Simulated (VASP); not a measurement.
Set up this calculation in VASP 6.6.1, as the native input.

```yaml
Task: single point
Functional: PBE
Potentials_or_basis: VASP PAW PBE potentials, release 64 (C)
Cutoff: 600 eV
k_mesh: 10 × 10 × 10
Occupations: gaussian, width 0.01 eV
Spin: no spin polarisation
Dipole_correction: no
Further_INCAR_settings: ALGO = Normal; EDIFF = 1e-06; NBANDS = 11
```

The structure of C lies in POSCAR:

```
C
1.0
    0.0000000000      1.7679449668      1.7679449668
    1.7679449668      0.0000000000      1.7679449668
    1.7679449668      1.7679449668      0.0000000000
C
2
Direct
    0.0000000000      0.0000000000      0.0000000000
    0.2500000000      0.2500000000      0.2500000000
```

One way to write it, as run:

INCAR

```
SYSTEM = C
PREC = Accurate
ENCUT = 600
EDIFF = 1E-6
ISMEAR = 0
SIGMA = 0.01
LREAL = .FALSE.
LASPH = .TRUE.
NELM = 120
ALGO = Normal
ISIF = 2
LWAVE = .FALSE.
LCHARG = .TRUE.
GGA = PE
LELF = .TRUE.
LVHAR = .TRUE.
NBANDS = 11
GGA_COMPAT = .FALSE.
```

KPOINTS

```
Automatic mesh
0
G
  10 10 10
  0 0 0
```

Potentials or basis: VASP PAW PBE potentials, release 64 (C).

Run with:

```sh
$ cat potpaw_PBE.64/C/POTCAR > POTCAR
$ mpirun -np 1 vasp_std > vasp.out
```

It gave:

```yaml
Pressure: 13.9 GPa
Band_gap_on_the_k_mesh: 4.23 eV (least direct gap 5.66 eV)
```

Caveat: the cell stands under pressure.

Run time: 5 s on 1 thread of Intel Xeon 8481C (shared host), peak memory 0.12 GiB.
